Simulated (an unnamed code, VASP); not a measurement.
KCaHfSbO6: VASP beside the unnamed code

```
K Ca Hf Sb O
1.0
     0.00000    4.01949    4.01949
     4.01949    0.00000    4.01949
     4.01949    4.01949    0.00000
K Ca Hf Sb O
1 1 1 1 6
Cartesian
  2.0097 2.0097 2.0097
  6.0292 6.0292 6.0292
  0.0000 0.0000 0.0000
  4.0195 4.0195 4.0195
  2.0476 4.0659 3.9051
  5.9914 4.0659 4.1339
  3.8586 3.8586 5.9914
  4.0875 4.0875 2.0476
  4.0659 2.0476 3.9051
  4.0659 5.9914 4.1339
```

Change from the starting cell: mode 1 (-170.3 1/cm) frozen in, largest displacement +0.228 Å.

Alike in both runs: task single point; functional PBEsol; k mesh 6 × 6 × 6; occupations gaussian, width 0.05 eV; no spin polarisation.

|  | VASP | unnamed code |
| --- | --- | --- |
| version | VASP 6.6.1 | unnamed code |
| potentials or method | VASP PAW PBE potentials, release 64 (K_sv, Ca_sv, Hf_pv, Sb, O) | scalar-relativistic, plane waves, PAW |
| plane-wave cutoff (eV) | 520 | 420 |
| valence electrons in the cell | 70 | 96 |

VASP gave:

* gap on the k mesh at the Fermi level (eV): 3.51
* least direct gap on the mesh (eV): 3.51
* pressure (GPa): -1.1
* traceless stress, the component that is largest in VASP (GPa): -0.31
* rms of the force components (eV/Å): 0.119

Problem. Which values does the unnamed code return?

Solution. gap on the k mesh at the Fermi level (eV): 3.55; least direct gap on the mesh (eV): 3.55; pressure (GPa): -0.6; traceless stress, the component that is largest in VASP (GPa): -0.30; rms of the force components (eV/Å): 0.090.

VASP's potentials were made for PBE, not for PBEsol. Atom by atom the forces differ by 0.086 eV/Å (rms over components). The functional is the same, so the differences come from potentials, cutoffs and numerics. VASP's potentials hold 70 valence electrons a cell and the unnamed code's 96, so a difference there can come from the potentials and not from the codes.

Spin-orbit coupling is off throughout.

Time and hardware:

- unnamed code: 28 s of wall time on 2 threads of an Arm Neoverse V1, started by `dft run input.yaml --threads 2 --pin off --max-ram 5120MiB --backend cpu --events-out ev --progress --plain --runs-dir out`.

Each time is that of a single run on a host shared with other jobs, which can slow it. A time includes anything else that the run computed. The unnamed code was a development build.
